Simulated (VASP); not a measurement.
A run of VASP 6.6.1 is set up as follows.

The input POSCAR:

```
TePb
1.0
    0.0000000000      3.3107201519      3.3107201519
    3.3107201519      0.0000000000      3.3107201519
    3.3107201519      3.3107201519      0.0000000000
Te Pb
1 1
Direct
    0.5000000000      0.5000000000      0.5000000000
    0.0000000000      0.0000000000      0.0000000000
```

File INCAR.step1:

```
PREC = Accurate
ENCUT = 550
ISMEAR = 0
SIGMA = 0.05
LREAL = False
LASPH = True
NELM = 120
NBANDS = 17
GGA = PE
ALGO = Normal
EDIFF = 1E-5
LWAVE = True
LCHARG = False
GGA_COMPAT = False
```

File INCAR.step2:

```
PREC = Accurate
ENCUT = 550
EDIFF = 1E-6
ISMEAR = 0
SIGMA = 0.05
LREAL = False
LASPH = True
NELM = 120
ALGO = Normal
ISIF = 2
LWAVE = False
LCHARG = False
METAGGA = R2SCAN
LMIXTAU = True
NBANDS = 17
ISTART = 1
GGA_COMPAT = False
```

KPOINTS

```
regular mesh
0
Gamma
  6 6 6
```

Potentials or basis: VASP PAW PBE potentials, release 64 (Te, Pb_d).

Launch:

```console
$ cat potpaw_PBE.64/Te/POTCAR potpaw_PBE.64/Pb_d/POTCAR > POTCAR
$ cp INCAR.step1 INCAR
$ mpirun -np 1 vasp_std > vasp.out
$ cp INCAR.step2 INCAR
$ mpirun -np 1 vasp_std > vasp.out
```

**Question.** Predict the band gap on the k mesh.

**Answer.** 1.17 eV.

**Question.** What does it give for the pressure?

**Answer.** -1.5 GPa.

Caveat: the PAW data sets were made with another functional, which shifts forces and pressure a little; spin-orbit coupling is left out, which moves the levels of the heavy elements. A k mesh can miss the band edges.

Run time: the r2SCAN single point behind this (2 atoms in its input) took 61 s of wall time on one MPI rank of Intel Xeon 8481C. The host was shared with other jobs, which can slow a run.
